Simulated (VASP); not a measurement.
# BP (F-43m) in VASP: notebook

Runs on BP. Level: PBE. Tasks: single point, relaxation of cell and atoms.

Everything below comes from runs of VASP 6.6.1. Logs are shortened: lines on timing, memory, paths and dates and some standing lists are left out, and cuts for length are marked.

**1. The cell of the first run**

The structure is cubic, space group F-43m (No. 216). The conventional cell has a = 4.288 Å, b = 4.288 Å, c = 4.288 Å, α = 90.00°, β = 90.00°, γ = 90.00°. Within 2.5 Å of B (site symmetry -43m) lie 4 P at 1.86 Å. P (site symmetry -43m) has 4 B at 1.86 Å within 2.5 Å.

**2. Single point, PBE**

The input, INCAR:

```
SYSTEM = BP
  ALGO = Normal
  EDIFF = 1E-6
  ENCUT = 500
  GGA = PE
  GGA_COMPAT = .FALSE.
  ISIF = 2
  ISMEAR = 0
  LASPH = .TRUE.
  LCHARG = .FALSE.
  LREAL = .FALSE.
  LWAVE = .FALSE.
  NBANDS = 11
  NELM = 120
  PREC = Accurate
  SIGMA = 0.01
```

The input, KPOINTS:

```
k-points
0
G
  12 12 12
  0 0 0
```

The input, POSCAR:

```
BP
1.0
    0.0000000000      2.1437829041      2.1437829041
    2.1437829041      0.0000000000      2.1437829041
    2.1437829041      2.1437829041      0.0000000000
B P
1 1
Direct
    0.0000000000      0.0000000000      0.0000000000
    0.7500000000      0.7500000000      0.7500000000
```

Potentials or basis: VASP PAW PBE potentials, release 64 (B, P).

The run is started by

```sh
$ cat potpaw_PBE.64/B/POTCAR potpaw_PBE.64/P/POTCAR > POTCAR
$ mpirun -np 1 vasp_std > vasp.out
```

OUTCAR:

```text
SYSTEM = BP
   EDIFF = 1E-6
   ENCUT = 500
   GGA = PE
   ISIF = 2
   ISMEAR = 0
   LASPH = .TRUE.
   LREAL = .FALSE.
   NELM = 120
   PREC = Accurate

 ion  position               nearest neighbor table
   1  0.000  0.000  0.000-   2 1.86   2 1.86   2 1.86   2 1.86
   2  0.750  0.750  0.750-   1 1.86   1 1.86   1 1.86   1 1.86

  LATTYP: Found a face centered cubic cell.
 ALAT       =     4.2875658082

  Lattice vectors:

 A1 = (   0.0000000000,   2.1437829041,   2.1437829041)
 A2 = (   2.1437829041,   0.0000000000,   2.1437829041)
 A3 = (   2.1437829041,   2.1437829041,   0.0000000000)

Analysis of symmetry for initial positions (statically):
=====================================================================
 Subroutine PRICEL returns:
 Original cell was already a primitive cell.

 Routine SETGRP: Setting up the symmetry group for a
 face centered cubic supercell.

 Subroutine GETGRP returns: Found 24 space group operations
 (whereof 24 operations were pure point group operations)
 out of a pool of 48 trial point group operations.

The static configuration has the point symmetry T_d .

Analysis of symmetry for dynamics (positions and initial velocities):
=====================================================================
 Subroutine PRICEL returns:
 Original cell was already a primitive cell.

 Routine SETGRP: Setting up the symmetry group for a
 face centered cubic supercell.

 Subroutine GETGRP returns: Found 24 space group operations
 (whereof 24 operations were pure point group operations)
 out of a pool of 48 trial point group operations.

The dynamic configuration has the point symmetry T_d .

 Subroutine INISYM returns: Found 24 space group operations
 (whereof 24 operations are pure point group operations),
 and found     1 'primitive' translations

----------------------------------------------------------------------------------------

                                     Primitive cell

  volume of cell :      19.7048

  direct lattice vectors                    reciprocal lattice vectors
     0.000000000  2.143782904  2.143782904    -0.233232572  0.233232572  0.233232572
     2.143782904  0.000000000  2.143782904     0.233232572 -0.233232572  0.233232572
     2.143782904  2.143782904  0.000000000     0.233232572  0.233232572 -0.233232572

  length of vectors
     3.031766858  3.031766858  3.031766858     0.403970664  0.403970664  0.403970664

  position of ions in fractional coordinates (direct lattice)
     0.000000000  0.000000000  0.000000000
     0.750000000  0.750000000  0.750000000

  ion indices of the primitive-cell ions
   primitive index   ion index
                 1           1
                 2           2

----------------------------------------------------------------------------------------

 KPOINTS: k-points

Automatic generation of k-mesh.
 Grid dimensions read from file:
 generate k-points for:   12   12   12

 Generating k-lattice:

  Cartesian coordinates                     Fractional coordinates (reciprocal lattice)
    -0.019436048  0.019436048  0.019436048     0.083333333  0.000000000  0.000000000
     0.019436048 -0.019436048  0.019436048     0.000000000  0.083333333  0.000000000
     0.019436048  0.019436048 -0.019436048     0.000000000  0.000000000  0.083333333

  Length of vectors
     0.033664222  0.033664222  0.033664222

  Shift w.r.t. Gamma in fractional coordinates (k-lattice)
     0.000000000  0.000000000  0.000000000

 Subroutine IBZKPT returns following result:
 ===========================================

 Found     72 irreducible k-points:

 Following reciprocal coordinates:
            Coordinates               Weight
  0.000000  0.000000  0.000000      1.000000
  0.083333  0.000000  0.000000      8.000000
  0.166667  0.000000  0.000000      8.000000
  0.250000  0.000000  0.000000      8.000000
  0.333333  0.000000  0.000000      8.000000
  0.416667  0.000000  0.000000      8.000000
[... 16 lines left out ...]
  0.500000  0.166667  0.000000     24.000000
 -0.416667  0.166667  0.000000     24.000000
 [... further k-points ...]
   k-points           NKPTS =     72   k-points in BZ     NKDIM =     72   number of bands    NBANDS=     11
   number of dos      NEDOS =    301   number of ions     NIONS =      2
   total plane-waves  NPLWV =  13824
   dimension x,y,z NGX =    24 NGY =   24 NGZ =   24
   dimension x,y,z NGXF=    48 NGYF=   48 NGZF=   48
   ions per type =               1   1
   NGX,Y,Z   is equivalent  to a cutoff of  13.16, 13.16, 13.16 a.u.
   NGXF,Y,Z  is equivalent  to a cutoff of  26.32, 26.32, 26.32 a.u.
 SYSTEM =  BP
   PREC   = accura    normal or accurate (medium, high low for compatibility)
   ISTART =      0    job   : 0-new  1-cont  2-samecut
   ICHARG =      2    charge: 1-file 2-atom 10-const
   ISPIN  =      1    spin polarized calculation?
   LNONCOLLINEAR =      F non collinear calculations
   LSORBIT =      F    spin-orbit coupling
   LASPH  =      T    aspherical Exc in radial PAW
   ENCUT  =  500.0 eV  36.75 Ry    6.06 a.u.   5.53  5.53  5.53*2*pi/ulx,y,z
   NELM   =    120;   NELMIN=  2; NELMDL= -5     # of ELM steps
   EDIFF  = 0.1E-05   stopping-criterion for ELM
   LREAL  =      F    real-space projection
   EDIFFG = 0.1E-04   stopping-criterion for IOM
   NSW    =      0    number of steps for IOM
   IBRION =     -1    ionic relax: 0-MD 1-quasi-New 2-CG
   NFREE  =      0    steps in history (QN), initial steepest desc. (CG)
   ISIF   =      2    stress and relaxation
   ISYM   =      2    0-nonsym 1-usesym 2-fastsym
   POTIM  = 0.5000    time-step for ionic-motion
   TEBEG  =    0.0;   TEEND  =   0.0 temperature during run
   PSTRESS=    0.0 pullay stress
   NELECT =       8.0000    total number of electrons
   NUPDOWN=      -1.0000    fix difference up-down
   EMIN   =  10.00;   EMAX   =-10.00  energy-range for DOS
   EFERMI =   0.00;   METHOD = LEGACY
   ISMEAR =     0;   SIGMA  =   0.01  broadening in eV -4-tet -1-fermi 0-gaus
   EFERMI_NEDOS =   21; number of points for ismear=-14 and -15
   IALGO  =     38    algorithm
   IMIX   =      4    mixing-type and parameters
     AMIX     =   0.40;   BMIX     =  1.00
     AMIX_MAG =   1.60;   BMIX_MAG =  1.00
  volume/ion in A,a.u.               =       9.85        66.49
  Fermi-wavevector in a.u.,A,eV,Ry     =   1.212218  2.290760 19.993383  1.469472
  Thomas-Fermi vector in A             =   2.347709
   LORBIT       =      0    0 simple, 1 ext, 2 COOP (PROOUT), +10 PAW based schemes
   GGA     = PE    functional components
   LHFCALC =     F    Hartree Fock is set to
   AEXX    =    0.0000 exact exchange contribution
   IVDW    =     0    specifies the selected vdW correction
   LEPSILON=     F    determine dielectric tensor
   LRPA    =     F    only Hartree local field effects (RPA)
 non-spin polarized calculation
 Gauss-broadening in eV      SIGMA  =   0.01
  energy-cutoff  :      500.00
  volume of cell :       19.70
 maximum number of plane-waves:       531
 NGX is ok and might be reduce to    24
   NGX = 11   NGY = 11   NGZ = 11

 number of electron       8.0000000 magnetization

 Free energy of the ion-electron system (eV)
  ---------------------------------------------------
  ext. energy  EPLUGINS =         0.00000000
  ---------------------------------------------------
  free energy    TOTEN  =       -12.52230433 eV

  energy without entropy =      -12.52230433  energy(sigma->0) =      -12.52230433

 E-fermi :   9.7216     XC(G=0): -11.6542

 val. band max:        9.5609785518   @ k =   0.0000   0.0000   0.0000
 cond. band min:      10.5264913234   @ k =   0.5000   0.5000   0.0000
 fundamental gap:      0.9655127715
 Fermi energy:         9.7215820566

 k-point     1 :       0.0000    0.0000    0.0000
  band No.  band energies     occupation
      1      -7.4926      2.00000
      2       9.5610      2.00000
      3       9.5610      2.00000
      4       9.5610      2.00000
      5      13.2856      0.00000
      6      13.2856      0.00000
      7      13.2856      0.00000
      8      19.6367      0.00000
      9      22.2217      0.00000
     10      22.2217      0.00000
     11      22.3912      0.00000

 k-point     2 :       0.0833    0.0000    0.0000
  band No.  band energies     occupation
      1      -7.3492      2.00000
      2       8.5065      2.00000
      3       9.3178      2.00000
      4       9.3178      2.00000
      5      13.6253      0.00000
      6      13.6253      0.00000
      7      13.7496      0.00000
      8      19.8557      0.00000
      9      21.6032      0.00000
     10      21.6032      0.00000
     11      22.8781      0.00000

 k-point     3 :       0.1667    0.0000    0.0000
  band No.  band energies     occupation
      1      -6.9216      2.00000
      2       6.4283      2.00000
      3       8.8112      2.00000
      4       8.8112      2.00000
      5      14.2510      0.00000
      6      14.3002      0.00000
      7      14.3002      0.00000
      8      20.3263      0.00000
      9      20.8447      0.00000
     10      20.8447      0.00000
     11      23.8166      0.00000

 k-point     4 :       0.2500    0.0000    0.0000
  band No.  band energies     occupation
      1      -6.2194      2.00000
      2       4.1761      2.00000
      3       8.3111      2.00000
      4       8.3111      2.00000
      5      14.4298      0.00000
      6      14.7223      0.00000
      7      14.7223      0.00000
      8      20.6293      0.00000
      9      20.9428      0.00000
     10      20.9428      0.00000
     11      24.2765      0.00000
[... 239 lines left out ...]
 k-point    22 :       0.4167    0.1667    0.0000
  band No.  band energies     occupation
      1      -4.4216      2.00000
      2       1.7447      2.00000
      3       6.1592      2.00000
      4       6.5189      2.00000
      5      12.7316      0.00000
      6      16.7570      0.00000
      7      16.9148      0.00000
      8      17.8008      0.00000
      9      23.7043      0.00000
     10      25.3099      0.00000
     11      26.9392      0.00000

 k-point    23 :       0.5000    0.1667    0.0000
  band No.  band energies     occupation
      1      -3.3581      2.00000
      2       0.1378      2.00000
      3       5.5945      2.00000
      4       6.6196      2.00000
      5      12.8639      0.00000
      6      16.4569      0.00000
      7      16.9175      0.00000
      8      19.4680      0.00000
      9      23.2440      0.00000
     10      25.3825      0.00000
     11      27.3221      0.00000

 k-point    24 :      -0.4167    0.1667    0.0000
  band No.  band energies     occupation
      1      -3.1106      2.00000
      2      -0.1831      2.00000
      3       5.2042      2.00000
      4       6.9351      2.00000
      5      13.1822      0.00000
      6      16.0677      0.00000
      7      16.8841      0.00000
      8      21.1842      0.00000
      9      22.6715      0.00000
     10      23.2600      0.00000
     11      27.1314      0.00000

 [... further k-points ...]
[... 5 lines left out ...]
  --------------------------------------------------------------------------------------
  -------------------------------------------------------------------------------------
  Total        4.8629722      4.8629722      4.8629722     -0.0000000      0.0000000      0.0000000
  in kB      395.4030023    395.4030023    395.4030023     -0.0000000      0.0000000      0.0000000
  external PRESSURE =     395.4030023 kB  Pullay stress =       0.0000000 kB

 VOLUME and BASIS-vectors are now :
 -----------------------------------------------------------------------------
  energy-cutoff  :      500.00
  volume of cell :       19.70
      direct lattice vectors                 reciprocal lattice vectors
     0.000000000  2.143782904  2.143782904    -0.233232572  0.233232572  0.233232572
     2.143782904  0.000000000  2.143782904     0.233232572 -0.233232572  0.233232572
     2.143782904  2.143782904  0.000000000     0.233232572  0.233232572 -0.233232572

 POSITION                                       TOTAL-FORCE (eV/Angst)
 -----------------------------------------------------------------------------------
      0.00000      0.00000      0.00000         0.000000      0.000000      0.000000
      3.21567      3.21567      3.21567        -0.000000     -0.000000     -0.000000
 -----------------------------------------------------------------------------------
    total drift:                                0.000000      0.000000     -0.000000

  FREE ENERGIE OF THE ION-ELECTRON SYSTEM (eV)
  ---------------------------------------------------
  free  energy   TOTEN  =       -12.5223043279 eV

  energy  without entropy=      -12.5223043279  energy(sigma->0) =      -12.52230433
```

Wall time 12 s (1 thread of Intel Xeon Platinum 8488C (Sapphire Rapids), shared host); peak memory 0.14 GiB.

What came out:

```
Free energy            : -12.5223 eV
Pressure               : 39.5 GPa
Band gap on the k mesh : 0.97 eV, indirect (least direct gap 3.72 eV)
```

Levels at points of the mesh, in eV from the valence-band top:
```csv
k point,band 1,band 2,band 3,band 4,band 5,band 6,band 7,band 8
"(0.00, 0.00, 0.00)",-17.05,0.00,0.00,0.00,3.72,3.72,3.72,10.08
"(0.50, 0.00, 0.00)",-13.03,-10.32,-1.95,-1.95,4.83,4.83,4.86,10.72
"(0.50, 0.50, 0.00)",-11.26,-9.49,-4.74,-4.74,0.97,1.52,13.78,13.78
```

A k mesh can miss the band edges. A hybrid or GW would open this gap; PBE tends to underestimate it.

(Continued in part 2 of 2.)
